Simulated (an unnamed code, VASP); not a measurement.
**ZnHOF in VASP and in the unnamed code**

The input POSCAR:

```
ZnHOF
1.0
   10.2280000000      0.0000000000      0.0000000000
    0.0000000000      3.1125000000      0.0000000000
    0.0000000000      0.0000000000      4.7165000000
Zn H O F
4 4 4 4
Direct
    0.1282436439      0.7500000000      0.5248567626
    0.3717563561      0.2500000000      0.0248567626
    0.6282436439      0.7500000000      0.9751432374
    0.8717563561      0.2500000000      0.4751432374
    0.9140842204      0.7500000000      0.9036416829
    0.5859157796      0.2500000000      0.4036416829
    0.4140842204      0.7500000000      0.5963583171
    0.0859157796      0.2500000000      0.0963583171
    0.4418175361      0.7500000000      0.7952387250
    0.0581824639      0.2500000000      0.2952387250
    0.9418175361      0.7500000000      0.7047612750
    0.5581824639      0.2500000000      0.2047612750
    0.1935595934      0.2500000000      0.8019524629
    0.3064404066      0.7500000000      0.3019524629
    0.6935595934      0.2500000000      0.6980475371
    0.8064404066      0.7500000000      0.1980475371
```

Contents of INCAR.step1:

```
ALGO = Normal
EDIFF = 1E-4
ENCUT = 520
GGA = PE
ISMEAR = -1
LASPH = T
LCHARG = F
LREAL = Auto
LWAVE = T
NBANDS = 66
NELM = 60
PREC = Accurate
SIGMA = 0.02
```

File INCAR.step2:

```
ALGO = Normal
EDIFF = 1E-8
ENCUT = 520
ISIF = 2
ISMEAR = -1
ISTART = 1
LASPH = T
LCHARG = F
LEFG = T
LMIXTAU = T
LREAL = Auto
LWAVE = F
METAGGA = R2SCAN
NBANDS = 66
NELM = 60
PREC = Accurate
SIGMA = 0.02
```

Contents of KPOINTS:

```
k-points
0
Gamma
  2 7 5
```

Input for the unnamed code:

```yaml
crystal:
  lattice:
    - [10.228, 0.0, 0.0]
    - [0.0, 3.1125, 0.0]
    - [0.0, 0.0, 4.7165]
  atoms:
    - { symbol: Zn, position: [0.1282436439, 0.75, 0.5248567626] }
    - { symbol: Zn, position: [0.3717563561, 0.25, 0.0248567626] }
    - { symbol: Zn, position: [0.6282436439, 0.75, 0.9751432374] }
    - { symbol: Zn, position: [0.8717563561, 0.25, 0.4751432374] }
    - { symbol: H, position: [0.9140842204, 0.75, 0.9036416829] }
    - { symbol: H, position: [0.5859157796, 0.25, 0.4036416829] }
    - { symbol: H, position: [0.4140842204, 0.75, 0.5963583171] }
    - { symbol: H, position: [0.0859157796, 0.25, 0.0963583171] }
    - { symbol: O, position: [0.4418175361, 0.75, 0.795238725] }
    - { symbol: O, position: [0.0581824639, 0.25, 0.295238725] }
    - { symbol: O, position: [0.9418175361, 0.75, 0.704761275] }
    - { symbol: O, position: [0.5581824639, 0.25, 0.204761275] }
    - { symbol: F, position: [0.1935595934, 0.25, 0.8019524629] }
    - { symbol: F, position: [0.3064404066, 0.75, 0.3019524629] }
    - { symbol: F, position: [0.6935595934, 0.25, 0.6980475371] }
    - { symbol: F, position: [0.8064404066, 0.75, 0.1980475371] }
kpoints:
  mp_grid: { grid: [2, 7, 5] }
scf:
  occupations: { method: fermi_dirac, width: 0.02 }
hamiltonian:
  xc: r2scan
  pseudopotentials: { kind: paw, frozen_core: stored }
output:
  forces: true
  stress: true
  populations: true
  efg:
    quadrupole_moments_barn: { Zn: 0.122, H: 0.00285783, O: -0.02558 }
```

Alike in both runs: task electric field gradients; functional r2SCAN; k mesh 2 × 7 × 5; occupations fermi-dirac, width 0.02 eV; no spin polarisation.

```csv
,VASP,unnamed code
version,VASP 6.6.1,unnamed code
potentials or method,"VASP PAW PBE potentials, release 64 (Zn, H, O, F)","plane-wave PAW, scalar-relativistic"
plane-wave cutoff (eV),520,500
valence electrons in the cell,104,104
```

VASP gave:

| Item | Value |
| --- | --- |
| gap on the k mesh at the Fermi level (eV) | 3.27 |
| pressure (GPa) | -0.7 |
| traceless stress, the component that is largest in VASP (GPa) | -1.80 |
| rms of the force components (eV/Å) | 0.108 |
| size of Vzz on the site where it differs most (V/Å²) | 97.7 |

**Question.** Estimate the unnamed code's values.

**Answer.** gap on the k mesh at the Fermi level (eV): 3.32; pressure (GPa): -1.3; traceless stress, the component that is largest in VASP (GPa): -2.02; rms of the force components (eV/Å): 0.152; size of Vzz on the site where it differs most (V/Å²): 104.2.

VASP's potentials were made for PBE, not for r2SCAN. Atom by atom the forces differ by 0.047 eV/Å (rms over components).

Run times:

- unnamed code: 13 s of wall time on 1 thread of an AMD EPYC 9R45 (Zen 5), started by `dft run input.yaml --threads 1 --pin off --max-ram 3072MiB --backend cpu --events-out ev --progress --plain --runs-dir out`.

Each time is that of a single run on a host shared with other jobs, which can slow it. A run may also have computed things that aren't shown. The unnamed code was a development build.
